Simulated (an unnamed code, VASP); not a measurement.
Bi2Se3: VASP beside the unnamed code

```
Bi Se
1.0
     2.18441    1.18314    9.61954
    -1.95484    1.19091    9.56874
     0.12152   -2.49337    9.60909
Bi Se
2 3
Direct
  0.40587 0.39362 0.40246
  0.59694 0.60107 0.60493
  0.98995 0.99393 0.01471
  0.21978 0.21155 0.20253
  0.78745 0.79983 0.77538
```

Change from the starting cell: all atoms moved at random (sigma 0.03 Å a component), cell strained at random (sigma 0.01).

Alike in both runs: task single point; functional PBE; k mesh 12 × 12 × 12; occupations gaussian, width 0.03 eV; no spin polarisation.

|  | VASP | unnamed code |
| --- | --- | --- |
| version | VASP 6.6.1 | unnamed code |
| potentials or method | VASP PAW PBE potentials, release 64 (Bi_d, Se) | scalar-relativistic, plane waves, PAW |
| plane-wave cutoff (eV) | 520 | 420 |
| valence electrons in the cell | 48 | 78 |

The unnamed code gave:

- gap on the k mesh at the Fermi level (eV): 0.26
- least direct gap on the mesh (eV): 0.26
- pressure (GPa): 0.7
- traceless stress, the component that is largest in VASP (GPa): -0.98
- rms of the force components (eV/Å): 0.188

Problem. Estimate VASP's values.

Solution. gap on the k mesh at the Fermi level (eV): 0.26; least direct gap on the mesh (eV): 0.26; pressure (GPa): 0.7; traceless stress, the component that is largest in VASP (GPa): -0.98; rms of the force components (eV/Å): 0.186.

Atom by atom the forces differ by 0.005 eV/Å (rms over components). VASP's potentials hold 48 valence electrons a cell and the unnamed code's 78, so a difference there can come from the potentials and not from the codes.

Neither program's run includes spin-orbit coupling.

How long it took:

- unnamed code: 83 s of wall time on 2 threads of an AMD EPYC 9R45 (Zen 5), started by `dft run input.yaml --threads 2 --pin off --max-ram 5120MiB --backend cpu --events-out ev --progress --plain --runs-dir out`.

Each run was timed once on a shared host, so it is rough. A time includes anything else that the run computed. The unnamed code was a development build. These times show the scale of the cost.
